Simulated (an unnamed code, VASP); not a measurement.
## Hg2Mo in VASP and in the unnamed code

Contents of INCAR:

```
SYSTEM = Hg2Mo
PREC     = Accurate       ! precision mode
ENCUT    = 400            ! plane-wave cutoff, eV
EDIFF    = 1E-6           ! SCF threshold, eV
ISMEAR   = 0              ! smearing method
SIGMA    = 0.1            ! smearing width, eV
LREAL    = .False.        ! projectors in reciprocal space
LASPH    = .True.         ! aspherical terms in the spheres
NELM     = 200            ! most SCF steps
ALGO     = Normal         ! electronic algorithm
ISIF     = 2              ! what is computed and relaxed
LWAVE    = .False.        ! write WAVECAR
LCHARG   = .True.         ! write CHGCAR
ISPIN    = 2              ! spin polarisation
MAGMOM   = 0 0 1          ! initial moments
LORBIT   = 11             ! projections on sites
LMAXMIX  = 4              ! l up to which the mixer works
LDIPOL   = .True.       
IDIPOL   = 3            
DIPOL    = 0.5 0.5 0.287
GGA      = PE             ! functional
LELF     = .True.         ! ELF
LVHAR    = .True.       
LVACPOTAV= .True.       
NBANDS   = 30             ! bands
GGA_COMPAT= .False.      
NELMDL   = -8
```

KPOINTS

```
Automatic mesh
0
Gamma
  6 6 1
  0 0 0
```

POSCAR

```
Hg2Mo
1.0
    4.8667958547      0.0000000029      0.0000000000
   -2.4333979299      4.2147688437      0.0000000000
    0.0000000000      0.0000000000     25.6104412000
Hg Mo
2 1
Direct
    0.3333333333      0.6666666667      0.2841035388
    0.6666666667      0.3333333333      0.2841035388
    0.0000000000      0.0000000000      0.2926679666
```

Input for the unnamed code:

```yaml
crystal:
  lattice:
    - [4.8667958547, 2.9e-09, 0.0]
    - [-2.4333979299, 4.2147688437, 0.0]
    - [0.0, 0.0, 25.6104412]
  atoms:
    - { symbol: Hg, position: [0.3333333333, 0.6666666667, 0.2841035388] }
    - { symbol: Hg, position: [0.6666666667, 0.3333333333, 0.2841035388] }
    - { symbol: Mo, position: [0.0, 0.0, 0.2926679666], spin: 1.0 }
  periodic: [true, true, false]
basis:
  ecutwfc: 420
kpoints:
  mp_grid: { grid: [6, 6, 1] }
hamiltonian:
  xc: pbe
scf:
  occupations: { method: gaussian, width: 0.1 }
  lower_state_search: "off"
output:
  forces: true
  stress: true
  eigenvalues: true
  populations: true
magnetization:
  spin_polarized: true
```

Change from the starting cell: species swapped into a sheet of the MB2-top type.

Alike in both runs: task single point; functional PBE; k mesh 6 × 6 × 1; occupations gaussian, width 0.1 eV; collinear spin.

|  | VASP | unnamed code |
| --- | --- | --- |
| version | VASP 6.6.1 | unnamed code |
| potentials or method | VASP PAW PBE potentials, release 64 (Hg, Mo_sv), cutoff 400 eV | scalar-relativistic, plane waves, PAW |
| valence electrons in the cell | 38 | 54 |

```csv
,VASP,unnamed code,unnamed code less VASP
gap on the k mesh at the Fermi level (eV),none,none,-
rms of the force components (eV/Å),0.043,0.051,+0.0074
net moment per atom (μB),1.04,1.04,0.000
size of the moment on the site where the two differ most (μB),2.69,2.47,-0.220
```

Site moments also hang on the region over which each program counts them. Atom by atom the forces differ by 0.007 eV/Å (rms over components). A gap of «none» marks a metal or a gap that the smearing closes. The functional is the same, so the differences come from potentials, cutoffs and numerics. VASP's potentials hold 38 valence electrons a cell and the unnamed code's 54, so a difference there can come from the potentials and not from the codes.

Neither program's run includes spin-orbit coupling.

Cost of the runs:

- unnamed code: 59 s of wall time on 1 thread of an Intel Xeon at 2.7 GHz, started by `dft run input.yaml --threads 1 --pin off --max-ram 2560MiB --backend cpu --events-out ev --progress --plain --runs-dir out`.

Each time is that of a single run on a host shared with other jobs, which can slow it. A time includes anything else that the run computed. The unnamed code was a development build.
